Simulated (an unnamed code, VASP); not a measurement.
**One calculation of AlGa3N4, two programs**

INCAR

```
SYSTEM = AlGa3N4
ALGO = Normal
EDIFF = 1E-6
ENCUT = 520
ISIF = 2
ISMEAR = 0
LASPH = .TRUE.
LCHARG = .FALSE.
LREAL = .FALSE.
LWAVE = .FALSE.
NBANDS = 41
NELM = 80
PREC = Accurate
SIGMA = 0.05
```

KPOINTS

```
k-points
0
G
  6 6 6
  0 0 0
```

The input POSCAR:

```
AlGa3N4
1.0
    4.4941369254     -0.1996420665     -0.1996420665
   -0.1996420665      4.4941369254     -0.1996420665
   -0.1996420665     -0.1996420665      4.4941369254
Al Ga N
1 3 4
Direct
    0.0000000000      0.0000000000      0.0000000000
    0.5000000000      0.5000000000      0.0000000000
    0.5000000000      0.0000000000      0.5000000000
    0.0000000000      0.5000000000      0.5000000000
    0.7548078379      0.7548078379      0.2451921621
    0.7548078379      0.2451921621      0.7548078379
    0.2451921621      0.7548078379      0.7548078379
    0.2451921621      0.2451921621      0.2451921621
```

Input for the unnamed code:

```yaml
crystal:
  lattice:
    - [4.4941369254, -0.1996420665, -0.1996420665]
    - [-0.1996420665, 4.4941369254, -0.1996420665]
    - [-0.1996420665, -0.1996420665, 4.4941369254]
  atoms:
    - { symbol: Al, position: [0.0, 0.0, 0.0] }
    - { symbol: Ga, position: [0.5, 0.5, 0.0] }
    - { symbol: Ga, position: [0.5, 0.0, 0.5] }
    - { symbol: Ga, position: [0.0, 0.5, 0.5] }
    - { symbol: "N", position: [0.7548078379, 0.7548078379, 0.2451921621] }
    - { symbol: "N", position: [0.7548078379, 0.2451921621, 0.7548078379] }
    - { symbol: "N", position: [0.2451921621, 0.7548078379, 0.7548078379] }
    - { symbol: "N", position: [0.2451921621, 0.2451921621, 0.2451921621] }
basis:
  ecutwfc: 520.0
kpoints:
  mp_grid: { grid: [6, 6, 6] }
hamiltonian:
  xc: lda
  pseudopotentials: { kind: paw, paw: { folder: soft_1 } }
scf:
  occupations: { method: gaussian, width: 0.05 }
output:
  forces: true
  stress: true
  eigenvalues: true
  write_density: true
  write_potential: true
  elf: true
  volumetric_format: npy
```

Alike in both runs: task single point; functional LDA; k mesh 6 × 6 × 6; occupations gaussian, width 0.05 eV; no spin polarisation.

|  | VASP | unnamed code |
| --- | --- | --- |
| version | VASP 6.6.1 | unnamed code |
| potentials or method | VASP PAW LDA potentials, release 64 (Al, Ga_d, N), cutoff 520 eV | scalar-relativistic, plane waves, PAW |
| valence electrons in the cell | 62 | 62 |

|  | VASP | unnamed code | unnamed code less VASP |
| --- | --- | --- | --- |
| gap on the k mesh at the Fermi level (eV) | 1.74 | 1.74 | 0.000 |
| least direct gap on the mesh (eV) | 1.74 | 1.74 | 0.000 |
| pressure (GPa) | -1.0 | -1.9 | -0.91 |
| traceless stress, the component that is largest in VASP (GPa) | 19.81 | 19.52 | -0.287 |
| rms of the force components (eV/Å) | 1.258 | 1.221 | -0.0370 |

LDA's correlation is that of Perdew and Zunger in VASP and of Perdew and Wang (1992) in the unnamed code. Atom by atom the forces differ by 0.038 eV/Å (rms over components).

Run times:

|  | unnamed code | VASP |
| --- | --- | --- |
| wall time | 9.5 s | not given |
| run on | 2 threads | 1 core |
| processor | Arm Neoverse V2 | Intel Xeon Platinum 8259CL (Skylake/Cascade Lake) |
| launch command | `dft run input.yaml --threads 2 --pin off --max-ram 4096MiB --backend cpu --events-out ev --progress --plain --runs-dir out` | `mpirun -np 1 vasp_std > vasp.out` |

Each time is that of a single run on a host shared with other jobs, which can slow it. A time includes anything else that the run computed. The unnamed code was a development build. These times show the scale of the cost.
